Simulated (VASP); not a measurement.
Crystal: InPd.

```
In Pd
1.0
     0.00000    2.74607    2.74607
     2.74607    0.00000    2.74607
     2.74607    2.74607    0.00000
In Pd
1 1
Direct
  0.00000 0.00000 0.00000
  0.50000 0.50000 0.50000
```

- Program: VASP 6.6.1
- Task: relaxation of cell and atoms
- Functional: PBE0
- Potentials or basis: VASP PAW PBE potentials, release 64 (In_d, Pd)
- Cutoff: 500 eV
- k mesh: 4 × 4 × 4
- Occupations: fermi-dirac, width 0.05 eV
- Spin: no spin polarisation

At the start: pressure -4.0 GPa; volume 20.71 Å³/atom.

**Question.** How do energy, volume and symmetry change on relaxing?

**Answer.** Over 3 steps the energy falls by 12.3 meV/atom and the volume is 19.83 Å³/atom (-4.3 %); space group Fm-3m (No. 225, to 0.1 Å) before and after.

Step by step:
```csv
step,energy change (eV),largest force (eV/Å),pressure (GPa),volume (Å³)
1,0.0000,0.0000,-3.99,41.42
2,-0.0096,0.0000,3.58,38.40
3,-0.0247,0.0000,0.00,39.65
```

Final structure:
```
CELL_PARAMETERS angstrom
0.00000 2.70656 2.70656
2.70656 0.00000 2.70656
2.70656 2.70656 0.00000
ATOMIC_POSITIONS crystal
In 0.00000 0.00000 0.00000
Pd 0.50000 0.50000 0.50000
```

Caveat: the k points lie up to 0.50 Å⁻¹ apart in the final cell, too coarse for converged energies and pressures of a metal; the PAW data sets were made with another functional, which shifts forces and pressure a little.

The PBE0 cell relaxation behind this (2 atoms in its input) took 71 min of wall time on 4 MPI ranks of Intel Xeon Platinum 8559C (Emerald Rapids). The command was `mpirun -np 4 vasp_std > vasp.out`. The host was shared with other jobs.
